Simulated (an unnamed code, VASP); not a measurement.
## Mo in VASP and in the unnamed code

```
CELL_PARAMETERS angstrom
-1.57705 1.57705 1.57705
1.57705 -1.57705 1.57705
1.57705 1.57705 -1.57705
ATOMIC_POSITIONS crystal
Mo 0.00000 0.00000 0.00000
```

Alike in both runs: task single point; functional LDA; k mesh 23 × 23 × 23; occupations fermi-dirac, width 0.1 eV; no spin polarisation.

```csv
,VASP,unnamed code
version,VASP 6.6.1,unnamed code
potentials or method,"VASP PAW LDA potentials, release 64 (Mo_sv), cutoff 520 eV","plane waves (420 eV) with PAW, scalar-relativistic"
valence electrons in the cell,14,14
```

The unnamed code gave:

```
pressure (GPa) : -10.9
```

Task: Which values does VASP return?

Result: Pressure (GPa): -9.8.

LDA's correlation is that of Perdew and Zunger in VASP and of Perdew and Wang (1992) in the unnamed code.
